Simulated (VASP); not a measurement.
Set up this calculation in VASP 6.6.1, as the native input.

| Item | Value |
| --- | --- |
| Task | single point |
| Functional | PBE |
| Potentials or basis | VASP PAW PBE potentials, release 64 (Zr_sv, S) |
| Cutoff | 500 eV |
| k mesh | 10 × 10 × 5 |
| Occupations | fermi-dirac, width 0.01 eV |
| Spin | no spin polarisation |
| Dipole correction | no |
| Further INCAR settings | ALGO = Normal; EDIFF = 1e-06; NBANDS = 19 |

The structure of ZrS2 lies in POSCAR:

```
ZrS2
1.0
    3.6299990406      0.0181499952      0.0181499952
   -1.7992811634      3.1345963872      0.0066433593
    0.0292500000      0.0292500000      5.8500000000
Zr S
1 2
Direct
    0.0000000000      0.0000000000      0.0000000000
    0.3333333333      0.6666666667      0.2492000000
    0.6666666667      0.3333333333      0.7508000000
```

This cell differs from its parent crystal: equal xy, yz and zx shear strains of +1 %.

The input as run:

INCAR

```
PREC = Accurate ; ENCUT = 500
EDIFF = 1E-6 ; ISMEAR = -1
SIGMA = 0.01 ; LREAL = False
LASPH = True ; NELM = 120
ALGO = Normal ; ISIF = 2
LWAVE = False ; LCHARG = True
GGA = PE ; LELF = True
LVHAR = True ; NBANDS = 19
GGA_COMPAT = False
```

KPOINTS

```
regular mesh
0
Gamma
  10 10 5
```

Potentials or basis: VASP PAW PBE potentials, release 64 (Zr_sv, S).

Command:

```console
$ cat potpaw_PBE.64/Zr_sv/POTCAR potpaw_PBE.64/S/POTCAR > POTCAR
$ mpirun -np 1 vasp_std > vasp.out
```

It gave:

- Pressure: 3.0 GPa
- Largest force: 0.162 eV/Å
- Band gap on the k mesh: 0.79 eV (least direct gap 1.50 eV)

Caveat: the cell differs from its parent crystal (equal xy, yz and zx shear strains of +1 %); semilocal functionals underestimate gaps, and a narrow one can read as zero.

Wall time 5.9 min on 1 thread of Oxide Virtual Turin-like Processor, on a shared host, peak memory 0.36 GiB.
